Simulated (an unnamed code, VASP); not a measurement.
# One calculation of LiGe6As8, two programs

```
Li Ge As
1.0
     0.00000    5.70573    5.70573
     5.70573    0.00000    5.70573
     5.70573    5.70573    0.00000
Li Ge As
1 6 8
Direct
  0.50000 0.50000 0.50000
  0.50000 0.00000 0.50000
  0.50000 0.00000 0.00000
  0.00000 0.00000 0.50000
  0.00000 0.50000 0.00000
  0.00000 0.50000 0.50000
  0.50000 0.50000 0.00000
  0.85757 0.42729 0.85757
  0.14243 0.14243 0.14243
  0.85757 0.85757 0.85757
  0.57271 0.14243 0.14243
  0.85757 0.85757 0.42729
  0.42729 0.85757 0.85757
  0.14243 0.14243 0.57271
  0.14243 0.57271 0.14243
```

Alike in both runs: task relaxation of cell and atoms; functional PBE; k mesh 4 × 4 × 4; occupations gaussian, width 0.1 eV; no spin polarisation.

|  | VASP | unnamed code |
| --- | --- | --- |
| version | VASP 6.6.1 | unnamed code |
| potentials or method | VASP PAW PBE potentials, release 64 (Li_sv, Ge_d, As), cutoff 600 eV | scalar-relativistic, plane waves, PAW |
| valence electrons in the cell | 127 | 207 |

```tsv
	VASP	unnamed code	unnamed code less VASP
gap on the k mesh at the Fermi level, each at its own relaxed structure (eV)	none	none	-
relaxed volume (Å³/atom)	28.57	28.57	+0.001
relaxed cell length with the largest relative difference (Å)	8.463	8.463	+0.0001
```

A gap of «none» marks a metal or a gap that the smearing closes. VASP's potentials hold 127 valence electrons a cell and the unnamed code's 207, so a difference there can come from the potentials and not from the codes.

Noted on VASP's run: the cutoff is short for stress, so the pressure is rough; the volume moved by over 15 %.

Run times:

|  | VASP | unnamed code |
| --- | --- | --- |
| wall time | not given | 265 s |
| run on | 1 core | 1 thread |
| processor | AMD EPYC 7R13 (Zen 3) | Arm Neoverse V1 |
| launch command | `mpirun -np 1 vasp_std > vasp.out` | `dft run input.yaml --threads 1 --pin off --max-ram 2560MiB --backend cpu --events-out ev --progress --plain --runs-dir out` |

Each time is that of a single run on a shared host, so it is rough. The unnamed code's time covers its whole relaxation, of 8 steps. The unnamed code was a development build. These times show the scale of the cost.
